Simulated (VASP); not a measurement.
Here is a VASP 6.6.1 calculation.

Contents of INCAR:

```
SYSTEM = NaAl6
PREC     = Accurate       ! precision mode
ENCUT    = 600            ! plane-wave cutoff, eV
EDIFF    = 1E-6           ! SCF threshold, eV
ISMEAR   = 0              ! smearing method
SIGMA    = 0.1            ! smearing width, eV
LREAL    = .False.        ! projectors in reciprocal space
LASPH    = .True.         ! aspherical terms in the spheres
NELM     = 100            ! most SCF steps
ALGO     = Normal         ! electronic algorithm
ISIF     = 3              ! what is computed and relaxed
LWAVE    = .False.        ! write WAVECAR
LCHARG   = .False.        ! write CHGCAR
GGA      = PE             ! functional
IBRION   = 2              ! ionic algorithm
NSW      = 100            ! ionic steps
EDIFFG   = -0.01          ! ionic threshold
```

Contents of KPOINTS:

```
Automatic mesh
0
Gamma
  8 8 8
  0 0 0
```

File POSCAR:

```
NaAl6
1.0
   -3.7950166265      3.7950166265      3.7950166265
    3.7950166265     -3.7950166265      3.7950166265
    3.7950166265      3.7950166265     -3.7950166265
Na Al
1 6
Direct
    0.0000000000      0.0000000000      0.0000000000
    0.0000000000      0.3366918611      0.3366918611
    0.0000000000      0.6633081389      0.6633081389
    0.3366918611      0.0000000000      0.3366918611
    0.6633081389      0.0000000000      0.6633081389
    0.3366918611      0.3366918611      0.0000000000
    0.6633081389      0.6633081389      0.0000000000
```

Potentials or basis: VASP PAW PBE potentials, release 64 (Na_pv, Al).

Launch:

```sh
$ cat potpaw_PBE.64/Na_pv/POTCAR potpaw_PBE.64/Al/POTCAR > POTCAR
$ mpirun -np 1 vasp_std > vasp.out
```

**Question.** What does it give for the relaxed cell?

**Answer.** a = 6.625 Å, b = 6.625 Å, c = 6.625 Å, α = 109.47°, β = 109.47°, γ = 109.47°.

**Question.** Estimate the relaxed volume.

**Answer.** 31.97 Å³/atom.

**Question.** Estimate the space group after relaxing (to 0.1 Å).

**Answer.** Im-3m (No. 229).

Final structure:
```
Na Al
1.0
    -3.82477    3.82477    3.82477
     3.82477   -3.82477    3.82477
     3.82477    3.82477   -3.82477
Na Al
1 6
Direct
  0.00000 0.00000 0.00000
  0.00000 0.33709 0.33709
  0.00000 0.66291 0.66291
  0.33709 0.00000 0.33709
  0.66291 0.00000 0.66291
  0.33709 0.33709 0.00000
  0.66291 0.66291 0.00000
```

Caveat: the highest band is partly filled, so the run has too few bands.

Timing: the PBE cell relaxation behind this (7 atoms in its input) needed 14 min (wall time) on one MPI rank of AMD EPYC 7R43 (Zen 3). The host was shared with other jobs, which can slow a run.
